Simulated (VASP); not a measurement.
# GaN (Fm-3m) in VASP: notebook, part 2 of 2

VASP 6.6.1.

**4. Vibrations by perturbation theory, LDA**

INCAR reads:

```
SYSTEM = GaN
PREC = Accurate
ENCUT = 520
EDIFF = 1E-8
ISMEAR = 0
SIGMA = 0.01
LREAL = .FALSE.
LASPH = .TRUE.
NELM = 80
ALGO = Normal
ISIF = 2
LWAVE = .FALSE.
LCHARG = .FALSE.
IBRION = 8
NSW = 1
LEPSILON = .TRUE.
```

KPOINTS reads:

```
regular mesh
0
G
  8 8 8
  0 0 0
```

POSCAR reads:

```
GaN
1.0
    0.0000000000      2.1352350000      2.1352350000
    2.1352350000      0.0000000000      2.1352350000
    2.1352350000      2.1352350000      0.0000000000
Ga N
1 1
Direct
    0.0000000000      0.0000000000      0.0000000000
    0.5000000000      0.5000000000      0.5000000000
```

Potentials or basis: VASP PAW LDA potentials, release 64 (Ga_d, N).

Run with:

```
> cat potpaw_LDA.64/Ga_d/POTCAR potpaw_LDA.64/N/POTCAR > POTCAR
> mpirun -np 1 vasp_std > vasp.out
```

OUTCAR:

```text
SYSTEM = GaN
   PREC = Accurate
   ENCUT = 520
   EDIFF = 1E-8
   ISMEAR = 0
   LREAL = .FALSE.
   LASPH = .TRUE.
   NELM = 80
   ISIF = 2
   IBRION = 8
   NSW = 1
   LEPSILON = .TRUE.

 ion  position               nearest neighbor table
   1  0.000  0.000  0.000-   2 2.14   2 2.14   2 2.14   2 2.14   2 2.14   2 2.14
   2  0.500  0.500  0.500-   1 2.14   1 2.14   1 2.14   1 2.14   1 2.14   1 2.14

  LATTYP: Found a face centered cubic cell.
 ALAT       =     4.2704700000

  Lattice vectors:

 A1 = (   0.0000000000,   2.1352350000,   2.1352350000)
 A2 = (   2.1352350000,   0.0000000000,   2.1352350000)
 A3 = (   2.1352350000,   2.1352350000,   0.0000000000)

Analysis of symmetry for initial positions (statically):
=====================================================================
 Subroutine PRICEL returns:
 Original cell was already a primitive cell.

 Routine SETGRP: Setting up the symmetry group for a
 face centered cubic supercell.

 Subroutine GETGRP returns: Found 48 space group operations
 (whereof 48 operations were pure point group operations)
 out of a pool of 48 trial point group operations.

The static configuration has the point symmetry O_h .

Analysis of symmetry for dynamics (positions and initial velocities):
=====================================================================
 Subroutine PRICEL returns:
 Original cell was already a primitive cell.

 Routine SETGRP: Setting up the symmetry group for a
 face centered cubic supercell.

 Subroutine GETGRP returns: Found 48 space group operations
[... 643 lines left out ...]
          XX          YY          ZZ          XY          YZ          ZX
  --------------------------------------------------------------------------------
  x     0.00000     0.00000     0.00000     0.00000     0.00000     0.00000
  y     0.00000     0.00000     0.00000     0.00000     0.00000     0.00000
  z     0.00000     0.00000     0.00000     0.00000     0.00000     0.00000

 BORN EFFECTIVE CHARGES (including local field effects) (in |e|, cummulative output)
 ---------------------------------------------------------------------------------
 ion    1
    1     3.64359     0.00000     0.00000
    2     0.00000     3.64359    -0.00000
    3     0.00000    -0.00000     3.64359
 ion    2
    1    -3.64359     0.00000    -0.00000
    2     0.00000    -3.64359     0.00000
    3    -0.00000     0.00000    -3.64359

 INTERNAL STRAIN TENSOR FOR ION    2 for displacements in x,y,z  (eV/Angst):
          X           Y           Z          XY          YZ          ZX
  --------------------------------------------------------------------------------
  x     0.00000     0.00000     0.00000     0.00000     0.00000     0.00000
  y     0.00000     0.00000     0.00000     0.00000     0.00000     0.00000
  z     0.00000     0.00000     0.00000     0.00000     0.00000     0.00000

 SECOND DERIVATIVES (NOT SYMMETRIZED)
 ------------------------------------
               1X          1Y          1Z          2X          2Y          2Z
  1X    -1.271609    0.000000    0.000000    1.271609    0.000000    0.000000
  1Y     0.000000   -1.271609    0.000000    0.000000    1.271609    0.000000
  1Z     0.000000    0.000000   -1.271609    0.000000    0.000000    1.271609
  2X     1.250162    0.000000    0.000000   -1.250162    0.000000    0.000000
  2Y     0.000000    1.250162    0.000000    0.000000   -1.250162    0.000000
  2Z     0.000000    0.000000    1.250162    0.000000    0.000000   -1.250162

 Eigenvectors and eigenvalues of the dynamical matrix
 ----------------------------------------------------

   1 f  =    5.126437 THz    32.210352 2PiTHz  170.999522 cm-1    21.201229 meV
             X         Y         Z           dx          dy          dz
      0.000000  0.000000  0.000000     0.000000    0.411846    0.000000
      2.135235  2.135235  2.135235     0.000000   -0.911254    0.000000
[... 21 lines left out ...]
   6 f/i=    0.016362 THz     0.102808 2PiTHz    0.545792 cm-1     0.067669 meV
             X         Y         Z           dx          dy          dz
      0.000000  0.000000  0.000000     0.000000    0.000000    0.911254
      2.135235  2.135235  2.135235     0.000000    0.000000    0.411846

--------------------------------------------------------------------------------------------------------

 MACROSCOPIC STATIC DIELECTRIC TENSOR IONIC CONTRIBUTION
 ------------------------------------------------------
          97.851396    -0.000000     0.000000
          -0.000000    97.851396    -0.000000
           0.000000    -0.000000    97.851396
 ------------------------------------------------------

 ELASTIC MODULI CONTR FROM IONIC RELAXATION (kBar)
 Direction    XX          YY          ZZ          XY          YZ          ZX
 --------------------------------------------------------------------------------
 XX           0.0000      0.0000      0.0000      0.0000      0.0000      0.0000
 YY           0.0000      0.0000      0.0000      0.0000      0.0000      0.0000
 ZZ           0.0000      0.0000      0.0000      0.0000      0.0000      0.0000
 XY           0.0000      0.0000      0.0000      0.0000      0.0000      0.0000
 YZ           0.0000      0.0000      0.0000      0.0000      0.0000      0.0000
 ZX           0.0000      0.0000      0.0000      0.0000      0.0000      0.0000
 --------------------------------------------------------------------------------

 PIEZOELECTRIC TENSOR IONIC CONTR  for field in x, y, z        (C/m^2)
          XX          YY          ZZ          XY          YZ          ZX
  --------------------------------------------------------------------------------
  x     0.00000     0.00000     0.00000     0.00000     0.00000     0.00000
  y     0.00000     0.00000     0.00000     0.00000     0.00000     0.00000
  z     0.00000     0.00000     0.00000     0.00000     0.00000     0.00000
```

stdout:

```text
POSCAR found type information on POSCAR GaN
 POSCAR found :  2 types and       2 ions
 scaLAPACK will be used
 LDA part: xc-table for (Slater(with rela. corr.)+CA(PZ))
 , standard interpolation
 POSCAR, INCAR and KPOINTS ok, starting setup
 FFT: planning ... GRIDC
 FFT: planning ... GRID_SOFT
 FFT: planning ... GRID
[... 24 lines left out ...]
 Linear response to external field, progress :
  Direction:   3
 dielectric tensor                  component  3 :     0.697     2.606     9.008
 Linear response DOF=           2
 Linear response progress:
 first order change of Fermi-energy  -0.15203E-03
 force on displaced ion       1 direction 1 :  -1.272   0.000   0.000
 Born effective charge ion    1 direction 1 :   3.611   0.000   0.000
 Linear response progress:
 first order change of Fermi-energy   0.77991E-03
 force on displaced ion       2 direction 1 :  -1.250   0.000   0.000
 Born effective charge ion    2 direction 1 :  -3.676   0.000   0.000
 Born effective charges drift removed
 Linear response finished
```

Run time: 62 s. Hardware: 1 thread of Intel Xeon 6975P-C (Granite Rapids), shared host; peak memory 0.17 GiB.

What came out:

```
Electronic dielectric tensor (diagonal)                 : 9.01
Born charges (mean of the diagonal)                     : Ga +3.64; N -3.64 e
Highest phonon frequency at Γ, LO-TO splitting left out : 171 cm⁻¹
```

Phonon frequencies in cm⁻¹ (negative: imaginary):
| q point | frequencies |
| --- | --- |
| (0.000, 0.000, 0.000) | -1 -1 -1 171 171 171 |

Electronic dielectric tensor:
```
9.01 0.00 0.00
0.00 9.01 0.00
0.00 0.00 9.01
```

Born effective charge tensors (e):
atom 1, Ga
```
3.64 0.00 0.00
0.00 3.64 0.00
0.00 0.00 3.64
```
atom 2, N
```
-3.64  0.00  0.00
 0.00 -3.64  0.00
 0.00  0.00 -3.64
```

Caveat: the cell wasn't relaxed at this level first, which shifts response properties.

**5. Elastic constants, LDA**

INCAR reads:

```
PREC = Accurate
ENCUT = 600
EDIFF = 1E-8
ISMEAR = 0
SIGMA = 0.01
LREAL = False
LASPH = True
NELM = 60
ALGO = Normal
ISIF = 3
LWAVE = False
LCHARG = False
NBANDS = 16
IBRION = 6
NFREE = 2
POTIM = 0.015
NSW = 1
```

KPOINTS reads:

```
regular mesh
0
Gamma
  8 8 8
```

POSCAR is that of step 4.

Run with:

```
> cat potpaw_LDA.64/Ga_d/POTCAR potpaw_LDA.64/N/POTCAR > POTCAR
> mpirun -np 1 vasp_std > vasp.out
```

Wall time 1.9 min (1 thread of Intel Xeon 6975P-C (Granite Rapids), shared host); peak memory 0.22 GiB.

The run converged. Its results:

* Elastic constants C11, C12, C44: 277, 144, 209 GPa
* Voigt bulk modulus: 188 GPa
* Highest phonon frequency at Γ, LO-TO splitting left out: 172 cm⁻¹

Phonon frequencies in cm⁻¹ (negative: imaginary):
| q point | frequencies |
| --- | --- |
| (0.000, 0.000, 0.000) | 0 0 0 172 172 172 |

Elastic tensor in Voigt notation (GPa, in the Cartesian axes of the cell as first typed):
```
277 144 144   0   0   0
144 277 144   0   0   0
144 144 277   0   0   0
  0   0   0 209   0   0
  0   0   0   0 209   0
  0   0   0   0   0 209
```

Clamped-ion elastic tensor (GPa):
```
277 144 144   0   0   0
144 277 144   0   0   0
144 144 277   0   0   0
  0   0   0 209   0   0
  0   0   0   0 209   0
  0   0   0   0   0 209
```

On the elastic constants: the cell is under a tension of 12.7 GPa (a pressure of −12.7 GPa), the mean of the first three numbers on the first "in kB" line of OUTCAR. That line isn't among those quoted here. By convention, VASP's IBRION = 6 tables give the curvature of the energy in logarithmic strain, while the moduli and stability follow from the slopes of stress against strain. In a stressed cell the two differ by the pressure in the nine constants of the upper-left block (C11, C12, …, C33). So 12.7 GPa was taken from those nine, and the others, such as C44, are unchanged. That makes C11 277 GPa in place of 289, and the Voigt bulk modulus 188 GPa in place of 201.

Caveat: the cell is under stress, which shifts elastic constants.

**6. Electric field gradients, PBE**

INCAR reads:

```
SYSTEM = GaN
PREC = Accurate ; ENCUT = 520
EDIFF = 1E-8 ; ISMEAR = -1
SIGMA = 0.05 ; LREAL = .FALSE.
LASPH = .TRUE. ; NELM = 120
ALGO = Normal ; ISIF = 2
LWAVE = .FALSE. ; LCHARG = .FALSE.
GGA = PE ; LEFG = .TRUE.
NBANDS = 16 ; GGA_COMPAT = .FALSE.
```

KPOINTS reads:

```
Automatic mesh
0
G
  11 11 11
  0 0 0
```

POSCAR is that of step 5.

Potentials or basis: VASP PAW PBE potentials, release 64 (Ga_d, N).

Run with:

```
> cat potpaw_PBE.64/Ga_d/POTCAR potpaw_PBE.64/N/POTCAR > POTCAR
> mpirun -np 1 vasp_std > vasp.out
```

OUTCAR:

```text
SYSTEM = GaN
   PREC = Accurate
   ENCUT = 520
   EDIFF = 1E-8
   ISMEAR = -1
   LREAL = .FALSE.
   LASPH = .TRUE.
   NELM = 120
   ISIF = 2
   GGA = PE

 ion  position               nearest neighbor table
   1  0.000  0.000  0.000-   2 2.14   2 2.14   2 2.14   2 2.14   2 2.14   2 2.14
   2  0.500  0.500  0.500-   1 2.14   1 2.14   1 2.14   1 2.14   1 2.14   1 2.14

  LATTYP: Found a face centered cubic cell.
 ALAT       =     4.2704700000

  Lattice vectors:

 A1 = (   0.0000000000,   2.1352350000,   2.1352350000)
 A2 = (   2.1352350000,   0.0000000000,   2.1352350000)
 A3 = (   2.1352350000,   2.1352350000,   0.0000000000)

Analysis of symmetry for initial positions (statically):
=====================================================================
 Subroutine PRICEL returns:
 Original cell was already a primitive cell.

 Routine SETGRP: Setting up the symmetry group for a
 face centered cubic supercell.

 Subroutine GETGRP returns: Found 48 space group operations
 (whereof 48 operations were pure point group operations)
 out of a pool of 48 trial point group operations.

The static configuration has the point symmetry O_h .

Analysis of symmetry for dynamics (positions and initial velocities):
=====================================================================
 Subroutine PRICEL returns:
 Original cell was already a primitive cell.

 Routine SETGRP: Setting up the symmetry group for a
 face centered cubic supercell.

 Subroutine GETGRP returns: Found 48 space group operations
 (whereof 48 operations were pure point group operations)
 out of a pool of 48 trial point group operations.

The dynamic configuration has the point symmetry O_h .

 Subroutine INISYM returns: Found 48 space group operations
 (whereof 48 operations are pure point group operations),
 and found     1 'primitive' translations

----------------------------------------------------------------------------------------

                                     Primitive cell

  volume of cell :      19.4700

  direct lattice vectors                    reciprocal lattice vectors
     0.000000000  2.135235000  2.135235000    -0.234166263  0.234166263  0.234166263
     2.135235000  0.000000000  2.135235000     0.234166263 -0.234166263  0.234166263
     2.135235000  2.135235000  0.000000000     0.234166263  0.234166263 -0.234166263

  length of vectors
     3.019678296  3.019678296  3.019678296     0.405587864  0.405587864  0.405587864

  position of ions in fractional coordinates (direct lattice)
     0.000000000  0.000000000  0.000000000
     0.500000000  0.500000000  0.500000000

  ion indices of the primitive-cell ions
   primitive index   ion index
                 1           1
                 2           2

----------------------------------------------------------------------------------------

 KPOINTS: Automatic mesh

Automatic generation of k-mesh.
[... 66 lines left out ...]
   EDIFF  = 0.1E-07   stopping-criterion for ELM
   LREAL  =      F    real-space projection
   EDIFFG = 0.1E-06   stopping-criterion for IOM
   NSW    =      0    number of steps for IOM
   IBRION =     -1    ionic relax: 0-MD 1-quasi-New 2-CG
   NFREE  =      0    steps in history (QN), initial steepest desc. (CG)
   ISIF   =      2    stress and relaxation
   ISYM   =      2    0-nonsym 1-usesym 2-fastsym
   POTIM  = 0.5000    time-step for ionic-motion
   TEBEG  =    0.0;   TEEND  =   0.0 temperature during run
   PSTRESS=    0.0 pullay stress
   NELECT =      18.0000    total number of electrons
   NUPDOWN=      -1.0000    fix difference up-down
   EMIN   =  10.00;   EMAX   =-10.00  energy-range for DOS
   EFERMI =   0.00;   METHOD = LEGACY
   ISMEAR =    -1;   SIGMA  =   0.05  broadening in eV -4-tet -1-fermi 0-gaus
   EFERMI_NEDOS =   21; number of points for ismear=-14 and -15
   IALGO  =     38    algorithm
   IMIX   =      4    mixing-type and parameters
     AMIX     =   0.40;   BMIX     =  1.00
     AMIX_MAG =   1.60;   BMIX_MAG =  1.00
  volume/ion in A,a.u.               =       9.74        65.70
  Fermi-wavevector in a.u.,A,eV,Ry     =   1.594814  3.013761 34.605481  2.543431
  Thomas-Fermi vector in A             =   2.692830
   LORBIT       =      0    0 simple, 1 ext, 2 COOP (PROOUT), +10 PAW based schemes
   GGA     = PE    functional components
   LHFCALC =     F    Hartree Fock is set to
   AEXX    =    0.0000 exact exchange contribution
   IVDW    =     0    specifies the selected vdW correction
   LEPSILON=     F    determine dielectric tensor
   LRPA    =     F    only Hartree local field effects (RPA)
 non-spin polarized calculation
  energy-cutoff  :      520.00
  volume of cell :       19.47
 maximum number of plane-waves:       534
   NGX = 11   NGY = 11   NGZ = 11

 number of electron      18.0000005 magnetization

 Free energy of the ion-electron system (eV)
  ---------------------------------------------------
  ext. energy  EPLUGINS =         0.00000000
  ---------------------------------------------------
  free energy    TOTEN  =       -11.20665627 eV

  energy without entropy =      -11.20659909  energy(sigma->0) =      -11.20662768

 E-fermi :   7.8330     XC(G=0): -12.9044

 val. band max:        7.5260604060   @ k =  -0.1818   0.1818   0.0000
 cond. band min:       8.0668661635   @ k =   0.4545   0.4545   0.0000
 fundamental gap:      0.5408057576
 Fermi energy:         7.8329660307

 k-point     1 :       0.0000    0.0000    0.0000
  band No.  band energies     occupation
      1      -9.4813      2.00000
      2      -6.4856      2.00000
      3      -6.4856      2.00000
      4      -6.4856      2.00000
      5      -6.3985      2.00000
      6      -6.3985      2.00000
[... 433 lines left out ...]
      3      -6.5342      2.00000
      4      -6.5177      2.00000
      5      -6.4019      2.00000
      6      -6.1910      2.00000
[... 8 lines left out ...]
     15      25.4450      0.00000
     16      27.6276      0.00000

 [... further k-points ...]
[... 5 lines left out ...]
  --------------------------------------------------------------------------------------
  -------------------------------------------------------------------------------------
  Total        0.0519212      0.0519212      0.0519212     -0.0000000      0.0000000     -0.0000000
  in kB        4.2725608      4.2725608      4.2725608     -0.0000000      0.0000000     -0.0000000
  external PRESSURE =       4.2725608 kB  Pullay stress =       0.0000000 kB

 VOLUME and BASIS-vectors are now :
 -----------------------------------------------------------------------------
  energy-cutoff  :      520.00
  volume of cell :       19.47
      direct lattice vectors                 reciprocal lattice vectors
     0.000000000  2.135235000  2.135235000    -0.234166263  0.234166263  0.234166263
     2.135235000  0.000000000  2.135235000     0.234166263 -0.234166263  0.234166263
     2.135235000  2.135235000  0.000000000     0.234166263  0.234166263 -0.234166263

 POSITION                                       TOTAL-FORCE (eV/Angst)
 -----------------------------------------------------------------------------------
      0.00000      0.00000      0.00000         0.000000     -0.000000      0.000000
      2.13524      2.13524      2.13524        -0.000000      0.000000     -0.000000
 -----------------------------------------------------------------------------------
    total drift:                                0.000000     -0.000000     -0.000000

  FREE ENERGIE OF THE ION-ELECTRON SYSTEM (eV)
  ---------------------------------------------------
  free  energy   TOTEN  =       -11.2066562728 eV

  energy  without entropy=      -11.2065990902  energy(sigma->0) =      -11.20662768

 Electric field gradients (V/A^2)
---------------------------------------------------------------------
 ion       V_xx      V_yy      V_zz      V_xy      V_xz      V_yz
---------------------------------------------------------------------
   1       0.000     0.000    -0.000     0.001     0.001     0.001
   2      -0.000    -0.000     0.000    -0.001    -0.001    -0.001
---------------------------------------------------------------------

 Electric field gradients after diagonalization (V/A^2)
 (convention: |V_zz| > |V_xx| > |V_yy|)
----------------------------------------------------------------------
 ion       V_xx      V_yy      V_zz     asymmetry (V_yy - V_xx)/ V_zz
----------------------------------------------------------------------
   1      -0.001    -0.001     0.003       0.000
   2       0.001     0.001    -0.001       0.000
----------------------------------------------------------------------

           NMR quadrupolar parameters

 Cq : quadrupolar parameter    Cq=e*Q*V_zz/h
 eta: asymmetry parameters     (V_yy - V_xx)/ V_zz
 Q  : nuclear electric quadrupole moment in mb (millibarn)
----------------------------------------------------------------------
 ion       Cq(MHz)       eta       Q (mb)
----------------------------------------------------------------------
   1       0.000       0.000       1.000
   2      -0.000       0.000       1.000
----------------------------------------------------------------------
```

stdout:

```text
POSCAR found type information on POSCAR GaN
 POSCAR found :  2 types and       2 ions
 scaLAPACK will be used
 LDA part: xc-table for (Slater+PW92), standard interpolation
 POSCAR, INCAR and KPOINTS ok, starting setup
 FFT: planning ... GRIDC
 FFT: planning ... GRID_SOFT
 FFT: planning ... GRID
 WAVECAR not read
 entering main loop
ion   1

ion   2
```

Wall time 16 s (1 thread of Intel Xeon 6975P-C, shared host); peak memory 0.15 GiB.

Results:

```yaml
Free_energy: -11.2067 eV
Pressure: 0.4 GPa
Band_gap_on_the_k_mesh: 0.54 eV, indirect (least direct gap 2.37 eV)
```

Levels at points of the mesh, in eV from the valence-band top:
| k point | band 6 | band 7 | band 8 | band 9 | band 10 | band 11 | band 12 | band 13 |
| --- | --- | --- | --- | --- | --- | --- | --- | --- |
| (0.00, 0.00, 0.00) | -13.92 | -0.49 | -0.49 | -0.49 | 1.88 | 14.53 | 14.53 | 14.53 |

Caveat: without QUAD_EFG the Cq values of the log hold for a quadrupole moment of 1 mb, not for the nuclei. A k mesh can miss the band edges.

**7. Summary**

| task | level | potentials or basis | k mesh | cutoff (eV) | smearing | ions in elastic constants | gap on the mesh (eV) |
| --- | --- | --- | --- | --- | --- | --- | --- |
| dielectric tensor | PBE | VASP PAW PBE potentials, release 64 (Ga_d, N) | 10 × 10 × 10 | 520 | gaussian 0.01 eV | - | 0.43 |
| dielectric tensor | PBEsol | VASP PAW PBE potentials, release 64 (Ga_d, N) | 11 × 11 × 11 | 520 | gaussian 0.01 eV | - | 0.46 |
| vibrations by perturbation theory | LDA | VASP PAW LDA potentials, release 64 (Ga_d, N) | 8 × 8 × 8 | 520 | gaussian 0.01 eV | - | - |
| elastic constants | LDA | VASP PAW LDA potentials, release 64 (Ga_d, N) | 8 × 8 × 8 | 600 | gaussian 0.01 eV | relaxed | - |
| electric field gradients | PBE | VASP PAW PBE potentials, release 64 (Ga_d, N) | 11 × 11 × 11 | 520 | fermi-dirac 0.05 eV | - | 0.54 |

Alike in all rows: no spin polarisation; cell as given.

Caveats: the gap is small at this level, which inflates the dielectric constant (some runs); the PAW data sets were made with another functional, which shifts forces and pressure a little (some runs); the cell wasn't relaxed at this level first, which shifts response properties (some runs); the cell is under stress, which shifts elastic constants (some runs).

Absolute energies hang on the potentials; compare differences alone.
